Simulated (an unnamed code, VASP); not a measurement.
# HgTe: VASP beside the unnamed code

```xyz
6
Lattice="4.5112 0.0000 0.0000 -2.2556 3.9068 0.0000 0.0000 0.0000 10.1606" Properties=species:S:1:pos:R:3 pbc="T T T"
Hg    1.4529    2.5165    0.0000
Hg    1.6053    0.0000    6.7737
Hg   -0.8027    1.3902    3.3869
Te    1.2206    2.1142    5.0803
Te    2.0699    0.0000    1.6934
Te   -1.0350    1.7926    8.4672
```

Alike in both runs: task relaxation of cell and atoms; functional PBEsol; k mesh 12 × 12 × 4; occupations gaussian, width 0.02 eV; no spin polarisation.

```csv
,VASP,unnamed code
version,VASP 6.6.1,unnamed code
potentials or method,"VASP PAW PBE potentials, release 64 (Hg, Te)","scalar-relativistic, plane waves, PAW"
plane-wave cutoff (eV),600,420
valence electrons in the cell,54,108
```

```tsv
	VASP	unnamed code	unnamed code less VASP
gap on the k mesh at the Fermi level, each at its own relaxed structure (eV)	0.31	0.35	+0.035
relaxed volume (Å³/atom)	29.94	29.85	-0.091
relaxed length of the cell vector where the two differ most in proportion (Å)	4.516	4.511	-0.0046
```

VASP's potentials were made for PBE, not for PBEsol. VASP's potentials hold 54 valence electrons a cell and the unnamed code's 108, so a difference there can come from the potentials and not from the codes.

Neither program's run includes spin-orbit coupling.

Time and hardware:

|  | VASP | unnamed code |
| --- | --- | --- |
| wall time | not given | 71 s |
| run on | 1 core | 2 threads |
| processor | virtual AMD Turin | Intel Xeon Platinum 8259CL (Skylake/Cascade Lake) |
| launch command | `mpirun -np 1 vasp_std > vasp.out` | `dft run input.yaml --threads 2 --pin off --max-ram 5120MiB --backend cpu --events-out ev --progress --plain --runs-dir out` |

Each time is that of a single run on a shared host, so it is rough. The unnamed code's time covers its whole relaxation, of 2 steps. The unnamed code was a development build. These times show the scale of the cost.
